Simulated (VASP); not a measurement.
# TiSi16 (a cell with a defect) in VASP: relaxation of the atoms with PBE

Aim: the relaxation of the atoms of TiSi16 (a cell with a defect) with PBE.

Program: VASP 6.6.1. These are calculated values, not measurements. Logs are shortened: lines on timing, memory, paths and dates and some standing lists are left out, and cuts for length are marked.

## (1) The cell of the first run

The cell holds a defect, 17 atoms: a = 7.679 Å, b = 7.679 Å, c = 7.679 Å, α = 60.00°, β = 60.00°, γ = 60.00°.

## (2) Relaxation of the atoms, PBE

The input, INCAR:

```
SYSTEM = TiSi16
PREC = Accurate
ENCUT = 450
EDIFF = 1E-7
ISMEAR = 0
SIGMA = 0.02
LREAL = .FALSE.
LASPH = .TRUE.
NELM = 120
ALGO = Normal
ISIF = 2
LWAVE = .FALSE.
LCHARG = .FALSE.
GGA = PE
IBRION = 2
NSW = 80
EDIFFG = -0.03
GGA_COMPAT = .FALSE.
NELMIN = 4
```

The input, KPOINTS:

```
Automatic mesh
0
G
  2 2 2
  0 0 0
```

The input, POSCAR:

```
TiSi16
1.0
    0.0000000000      5.4300000000      5.4300000000
    5.4300000000      0.0000000000      5.4300000000
    5.4300000000      5.4300000000      0.0000000000
Si Ti
16 1
Direct
    0.0000000000      0.0000000000      0.0000000000
    0.1250000000      0.1250000000      0.1250000000
    0.0000000000      0.0000000000      0.5000000000
    0.1250000000      0.1250000000      0.6250000000
    0.0000000000      0.5000000000      0.0000000000
    0.1250000000      0.6250000000      0.1250000000
    0.0000000000      0.5000000000      0.5000000000
    0.1250000000      0.6250000000      0.6250000000
    0.5000000000      0.0000000000      0.0000000000
    0.6250000000      0.1250000000      0.1250000000
    0.5000000000      0.0000000000      0.5000000000
    0.6250000000      0.1250000000      0.6250000000
    0.5000000000      0.5000000000      0.0000000000
    0.6250000000      0.6250000000      0.1250000000
    0.5000000000      0.5000000000      0.5000000000
    0.6250000000      0.6250000000      0.6250000000
    0.8680460000      0.8699019000      0.3740321000
```

Potentials or basis: VASP PAW PBE potentials, release 64 (Si, Ti_sv).

Started as:

```
> cat potpaw_PBE.64/Si/POTCAR potpaw_PBE.64/Ti_sv/POTCAR > POTCAR
> mpirun -np 1 vasp_std > vasp.out
```

OUTCAR:

```text
SYSTEM = TiSi16
   PREC = Accurate
   ENCUT = 450
   EDIFF = 1E-7
   ISMEAR = 0
   LREAL = .FALSE.
   LASPH = .TRUE.
   NELM = 120
   ISIF = 2
   GGA = PE
   IBRION = 2
   NSW = 80
   EDIFFG = -0.03
   NELMIN = 4

 ion  position               nearest neighbor table
   1  0.000  0.000  0.000-  17 2.35   4 2.35   6 2.35  10 2.35   2 2.35
   2  0.125  0.125  0.125-   1 2.35   3 2.35   5 2.35   9 2.35  17 2.78
   3  0.000  0.000  0.500-   2 2.35   4 2.35   8 2.35  12 2.35  17 2.43
   4  0.125  0.125  0.625-   1 2.35   3 2.35   7 2.35  11 2.35
   5  0.000  0.500  0.000-   2 2.35   6 2.35   8 2.35  14 2.35
   6  0.125  0.625  0.125-   1 2.35   5 2.35   7 2.35  13 2.35  17 2.68
   7  0.000  0.500  0.500-  17 2.32   6 2.35   8 2.35  16 2.35   4 2.35
   8  0.125  0.625  0.625-   3 2.35   5 2.35   7 2.35  15 2.35  17 2.76
   9  0.500  0.000  0.000-   2 2.35  10 2.35  12 2.35  14 2.35
  10  0.625  0.125  0.125-   1 2.35   9 2.35  11 2.35  13 2.35  17 2.67
  11  0.500  0.000  0.500-  17 2.31  10 2.35  12 2.35  16 2.35   4 2.35
  12  0.625  0.125  0.625-   3 2.35   9 2.35  11 2.35  15 2.35  17 2.75
  13  0.500  0.500  0.000-   6 2.35  10 2.35  14 2.35  16 2.35
  14  0.625  0.625  0.125-   5 2.35   9 2.35  13 2.35  15 2.35
  15  0.500  0.500  0.500-   8 2.35  12 2.35  14 2.35  16 2.35
  16  0.625  0.625  0.625-   7 2.35  11 2.35  13 2.35  15 2.35  17 2.65
  17  0.868  0.870  0.374-  11 2.31   7 2.32   1 2.35   3 2.43  16 2.65  10 2.67   6 2.68  12 2.75
                             8 2.76   2 2.78

  LATTYP: Found a face centered cubic cell.
 ALAT       =    10.8600000000

  Lattice vectors:

 A1 = (   0.0000000000,   5.4300000000,   5.4300000000)
 A2 = (   5.4300000000,   0.0000000000,   5.4300000000)
 A3 = (   5.4300000000,   5.4300000000,   0.0000000000)

Analysis of symmetry for initial positions (statically):
=====================================================================
 Subroutine PRICEL returns:
 Original cell was already a primitive cell.

 Routine SETGRP: Setting up the symmetry group for a
 face centered cubic supercell.

 Subroutine GETGRP returns: Found  1 space group operations
 (whereof  1 operations were pure point group operations)
 out of a pool of 48 trial point group operations.

The static configuration has the point symmetry C_1 .

Analysis of symmetry for dynamics (positions and initial velocities):
=====================================================================
 Subroutine PRICEL returns:
 Original cell was already a primitive cell.

 Routine SETGRP: Setting up the symmetry group for a
 face centered cubic supercell.

 Subroutine GETGRP returns: Found  1 space group operations
 (whereof  1 operations were pure point group operations)
[... 107 lines left out ...]
   ISTART =      0    job   : 0-new  1-cont  2-samecut
   ICHARG =      2    charge: 1-file 2-atom 10-const
   ISPIN  =      1    spin polarized calculation?
   LNONCOLLINEAR =      F non collinear calculations
   LSORBIT =      F    spin-orbit coupling
   LASPH  =      T    aspherical Exc in radial PAW
   ENCUT  =  450.0 eV  33.07 Ry    5.75 a.u.  13.28 13.28 13.28*2*pi/ulx,y,z
   NELM   =    120;   NELMIN=  4; NELMDL= -5     # of ELM steps
   EDIFF  = 0.1E-06   stopping-criterion for ELM
   LREAL  =      F    real-space projection
   EDIFFG = -.3E-01   stopping-criterion for IOM
   NSW    =     80    number of steps for IOM
   IBRION =      2    ionic relax: 0-MD 1-quasi-New 2-CG
   NFREE  =      1    steps in history (QN), initial steepest desc. (CG)
   ISIF   =      2    stress and relaxation
   ISYM   =      2    0-nonsym 1-usesym 2-fastsym
   POTIM  = 0.5000    time-step for ionic-motion
   TEBEG  =    0.0;   TEEND  =   0.0 temperature during run
   PSTRESS=    0.0 pullay stress
   NELECT =      76.0000    total number of electrons
   NUPDOWN=      -1.0000    fix difference up-down
   EMIN   =  10.00;   EMAX   =-10.00  energy-range for DOS
   EFERMI =   0.00;   METHOD = LEGACY
   ISMEAR =     0;   SIGMA  =   0.02  broadening in eV -4-tet -1-fermi 0-gaus
   EFERMI_NEDOS =   21; number of points for ismear=-14 and -15
   IALGO  =     38    algorithm
   IMIX   =      4    mixing-type and parameters
     AMIX     =   0.40;   BMIX     =  1.00
     AMIX_MAG =   1.60;   BMIX_MAG =  1.00
  volume/ion in A,a.u.               =      18.84       127.11
  Fermi-wavevector in a.u.,A,eV,Ry     =   1.013607  1.915439 13.978610  1.027399
  Thomas-Fermi vector in A             =   2.146786
   LORBIT       =      0    0 simple, 1 ext, 2 COOP (PROOUT), +10 PAW based schemes
   GGA     = PE    functional components
   LHFCALC =     F    Hartree Fock is set to
   AEXX    =    0.0000 exact exchange contribution
   IVDW    =     0    specifies the selected vdW correction
   LEPSILON=     F    determine dielectric tensor
   LRPA    =     F    only Hartree local field effects (RPA)
 conjugate gradient relaxation of ions
 non-spin polarized calculation
 Gauss-broadening in eV      SIGMA  =   0.02
  energy-cutoff  :      450.00
  volume of cell :      320.21
 maximum number of plane-waves:      6958
 NGX is ok and might be reduce to    54

--------------------------------------- Ionic step        1  -------------------------------------------

 number of electron      76.0000002 magnetization

 Free energy of the ion-electron system (eV)
  ---------------------------------------------------
  ext. energy  EPLUGINS =         0.00000000
  ---------------------------------------------------
  free energy    TOTEN  =       -91.74962382 eV

  energy without entropy =      -91.73572483  energy(sigma->0) =      -91.74267433

------------------------ aborting loop because EDIFF is reached ----------------------------------------

  FORCE on cell =-STRESS in cart. coord.  units (eV):
  Direction    XX          YY          ZZ          XY          YZ          ZX
  --------------------------------------------------------------------------------------
  -------------------------------------------------------------------------------------
  Total       10.0024144      9.9835883      9.9253193     -0.8862383     -0.4945380     -0.6065994
  in kB       50.0479093     49.9537115     49.6621576     -4.4343665     -2.4744621     -3.0351705
  external PRESSURE =      49.8879261 kB  Pullay stress =       0.0000000 kB
[... 344 lines left out ...]
--------------------------------------- Ionic step        8  -------------------------------------------

 number of electron      76.0000003 magnetization

 Free energy of the ion-electron system (eV)
  ---------------------------------------------------
  ext. energy  EPLUGINS =         0.00000000
  ---------------------------------------------------
  free energy    TOTEN  =       -92.19443287 eV

  energy without entropy =      -92.18926184  energy(sigma->0) =      -92.19184735

 E-fermi :   6.9430     XC(G=0):  -9.7515

 val. band max:        6.8925077216   @ k =   0.5000   0.5000   0.0000
 cond. band min:       6.9520862564   @ k =   0.0000   0.0000   0.5000
 fundamental gap:      0.0595785348
 Fermi energy:         6.9429672795

 k-point     1 :       0.0000    0.0000    0.0000
  band No.  band energies     occupation
      1     -49.8825      2.00000
      2     -26.2640      2.00000
      3     -26.2605      2.00000
      4     -26.2435      2.00000
      5      -5.7199      2.00000
      6      -3.5123      2.00000
[... 433 lines left out ...]
  FREE ENERGIE OF THE ION-ELECTRON SYSTEM (eV)
  ---------------------------------------------------
  free  energy   TOTEN  =       -92.1944328679 eV

  energy  without entropy=      -92.1892618393  energy(sigma->0) =      -92.19184735

 reached required accuracy - stopping structural energy minimisation
```

It took 21 min on 1 thread of Oxide Virtual Turin-like, shared host; peak memory 0.41 GiB.

What came out:

| Quantity | Value |
| --- | --- |
| Free energy | -92.1944 eV |
| Energy gained by relaxing | 26.2 meV/atom |
| Ionic steps | 8 |
| Pressure after relaxing | 4.0 GPa |
| Largest force after relaxing | 0.018 eV/Å |
| Band gap on the k mesh | zero (bands 38 and 39 overlap by 0.42 eV) |

Forces in eV/Å, atoms in the order of the input:
```
Si   0.000  0.001 -0.005
Si  -0.009 -0.008  0.003
Si   0.007  0.007  0.006
Si  -0.003 -0.004 -0.007
Si   0.003  0.005  0.006
Si   0.008  0.002 -0.003
Si  -0.004  0.000  0.000
Si  -0.013  0.003 -0.010
Si   0.005  0.003  0.007
Si   0.003  0.010 -0.004
Si   0.002 -0.005 -0.003
Si   0.003 -0.014 -0.012
Si  -0.007 -0.005 -0.002
Si   0.001  0.001  0.003
Si   0.006  0.007  0.006
Si  -0.001 -0.003  0.015
Ti  -0.001  0.000 -0.001
```

Step by step:
```csv
step,energy change (eV),largest force (eV/Å),pressure (GPa)
1,0.0000,2.1943,4.99
2,-0.4264,0.5249,3.99
3,-0.4296,0.4065,4.02
4,-0.4418,0.2539,4.00
5,-0.4423,0.1586,4.00
6,-0.4445,0.0563,4.01
7,-0.4446,0.0317,4.02
8,-0.4448,0.0181,4.01
```

Final structure:
```
Si Ti
1.0
     0.00000    5.43000    5.43000
     5.43000    0.00000    5.43000
     5.43000    5.43000    0.00000
Si Ti
16 1
Direct
  0.00421 0.00420 0.98723
  0.12802 0.12803 0.12115
  0.00326 0.00331 0.50342
  0.12341 0.12381 0.62476
  0.99557 0.50120 0.00135
  0.12819 0.62147 0.12198
  0.00456 0.48646 0.50447
  0.12808 0.62083 0.62811
  0.50115 0.99556 0.00138
  0.62134 0.12821 0.12208
  0.48613 0.00468 0.50459
  0.62069 0.12812 0.62813
  0.50145 0.50154 0.00173
  0.62513 0.62511 0.12505
  0.50120 0.50127 0.49553
  0.62158 0.62181 0.62823
  0.87406 0.87430 0.37484
```

Caveat: the k points lie up to 0.50 Å⁻¹ apart.

The gap in the log of VASP goes by the Fermi energy; the results here count the filled bands.